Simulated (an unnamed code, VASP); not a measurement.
## AlGa3N4 in VASP and in the unnamed code

```xyz
16
Lattice="0.0000 -3.1650 0.0000 0.0036 0.0000 -5.4785 10.2847 -0.9495 0.0002" Properties=species:S:1:pos:R:3 pbc="T T T"
Al    8.6985   -1.5825   -1.8222
Al    3.5561   -1.5825   -1.8223
Ga    0.9785   -1.5825   -3.6436
Ga    6.1208   -1.5825   -3.6435
Ga    0.9762    0.0000   -0.9228
Ga    6.1186    0.0000   -0.9227
Ga    3.5541    0.0000   -4.5680
Ga    8.6965    0.0000   -4.5679
N     9.3119   -1.5825   -3.6151
N     4.1696   -1.5825   -3.6152
N     9.2998    0.0000   -0.9510
N     4.1574    0.0000   -0.9511
N     1.6030    0.0000   -4.5678
N     6.7454    0.0000   -4.5677
N     1.6567   -1.5825   -1.8227
N     6.7990   -1.5825   -1.8226
```

Alike in both runs: task single point; functional PBEsol; k mesh 8 × 5 × 3; occupations gaussian, width 0.05 eV; no spin polarisation.

|  | VASP | unnamed code |
| --- | --- | --- |
| version | VASP 6.6.1 | unnamed code |
| potentials or method | VASP PAW PBE potentials, release 64 (Al, Ga_d, N) | scalar-relativistic, plane waves, PAW |
| plane-wave cutoff (eV) | 520 | 420 |
| valence electrons in the cell | 124 | 124 |

The unnamed code gave:

```
gap on the k mesh at the Fermi level (eV)                     : 1.90
least direct gap on the mesh (eV)                             : 1.90
pressure (GPa)                                                : -1.1
traceless stress, the component that is largest in VASP (GPa) : 5.83
rms of the force components (eV/Å)                            : 0.374
```

Q: What did VASP give for the same quantities?

A: gap on the k mesh at the Fermi level (eV): 1.92; least direct gap on the mesh (eV): 1.92; pressure (GPa): -1.2; traceless stress, the component that is largest in VASP (GPa): 5.85; rms of the force components (eV/Å): 0.372.

VASP's potentials were made for PBE, not for PBEsol. Atom by atom the forces differ by 0.008 eV/Å (rms over components).

Run times:

|  | VASP | unnamed code |
| --- | --- | --- |
| wall time | not given | 42 s |
| run on | 1 MPI rank | 2 threads |
| processor | AMD EPYC 7R13 (Zen 3) | Arm Neoverse V2 |
| GPUs | 1 NVIDIA H100 GPU | none |
| launch command | `mpirun -np 1 vasp_std > vasp.out` | `dft run input.yaml --threads 2 --pin off --max-ram 5120MiB --backend cpu --events-out ev --progress --plain --runs-dir out` |

Each run was timed once on a host shared with other jobs, which can slow it. A run may also have computed things that aren't shown. The unnamed code was a development build. These times show the scale of the cost.
